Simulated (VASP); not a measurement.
**SiC: relaxation of cell and atoms with PBE+D3(BJ)**

The system is SiC.

```
Si C
1.0
     0.00000    2.09627    2.09627
     2.09627    0.00000    2.09627
     2.09627    2.09627    0.00000
Si C
1 1
Direct
  0.00000 0.00000 0.00000
  0.25000 0.25000 0.25000
```

* Program: VASP 6.6.1
* Task: relaxation of cell and atoms
* Functional: PBE
* Dispersion: D3(BJ)
* Potentials or basis: VASP PAW PBE potentials, release 64 (Si, C)
* Cutoff: 600 eV
* k mesh: 16 × 16 × 16
* Occupations: gaussian, width 0.02 eV
* Spin: no spin polarisation
* Target pressure: 1e-06 GPa
* Dipole correction: no
* Further INCAR settings: ALGO = Normal; EDIFF = 1e-07; IBRION = 2; EDIFFG = -0.004; NSW = 70; ISIF = 3

```
Relaxed volume                                             : 10.27 Å³/atom
Relaxed cell                                               : a = 3.074 Å, b = 3.074 Å, c = 3.074 Å, α = 60.00°, β = 60.00°, γ = 60.00°
Space group after relaxing (to 0.1 Å)                      : F-43m (No. 216)
Energy change on relaxing (the run minimises the enthalpy) : -90.1 meV/atom
Ionic steps                                                : 18
Pressure after relaxing                                    : 0.0 GPa
Band gap on the k mesh                                     : 1.35 eV (least direct gap 4.55 eV)
Dispersion energy per atom                                 : -0.303 eV
```

The path:
| step | energy change (eV) | largest force (eV/Å) | pressure (GPa) | volume (Å³) |
| --- | --- | --- | --- | --- |
| 1 | 0.0000 | 0.0000 | 29.70 | 18.42 |
| 2 | 0.0343 | 0.0000 | -21.94 | 23.36 |
| 3 | -0.1801 | 0.0000 | -0.57 | 20.60 |
| 4 | -0.1802 | 0.0000 | -0.06 | 20.55 |
| 5 | -0.1802 | 0.0000 | 0.41 | 20.51 |
| 6 | -0.1802 | 0.0000 | 0.40 | 20.51 |
| 7 | -0.1802 | 0.0000 | 0.36 | 20.51 |
| 8 | -0.1802 | 0.0000 | 0.36 | 20.51 |
| 9 | -0.1802 | 0.0000 | 0.36 | 20.51 |
| 10 | -0.1802 | 0.0000 | 0.36 | 20.51 |
| 11 | -0.1802 | 0.0000 | 0.36 | 20.52 |
| 12 | -0.1802 | 0.0000 | 0.35 | 20.52 |
| 13 | -0.1802 | 0.0000 | 0.33 | 20.52 |
| 14 | -0.1802 | 0.0000 | 0.30 | 20.52 |
| 15 | -0.1802 | 0.0000 | 0.24 | 20.53 |
| 16 | -0.1802 | 0.0000 | 0.12 | 20.54 |
| 17 | -0.1802 | 0.0000 | -0.13 | 20.56 |
| 18 | -0.1802 | 0.0000 | 0.00 | 20.55 |

Final structure:
```
CELL_PARAMETERS angstrom
0.00000 2.17395 2.17395
2.17395 0.00000 2.17395
2.17395 2.17395 0.00000
ATOMIC_POSITIONS crystal
Si 0.00000 0.00000 0.00000
C 0.25000 0.25000 0.25000
```

Levels at points of the mesh, in eV from the valence-band top:
| k point | band 1 | band 2 | band 3 | band 4 | band 5 | band 6 | band 7 | band 8 |
| --- | --- | --- | --- | --- | --- | --- | --- | --- |
| (0.00, 0.00, 0.00) | -15.46 | 0.00 | 0.00 | 0.00 | 6.32 | 7.36 | 7.36 | 7.36 |
| (0.50, 0.00, 0.00) | -11.87 | -8.57 | -1.05 | -1.05 | 5.50 | 7.26 | 7.26 | 10.09 |
| (0.50, 0.50, 0.00) | -10.41 | -7.82 | -3.20 | -3.20 | 1.35 | 4.35 | 14.12 | 14.12 |

Wall time 120 s on 1 thread of Intel Xeon 8481C, with other jobs on the host, peak memory 0.17 GiB.

Caveat: the cell is relaxed towards a set pressure, so the run minimises the enthalpy, not the energy. Zero-point motion and thermal expansion aren't in these numbers.
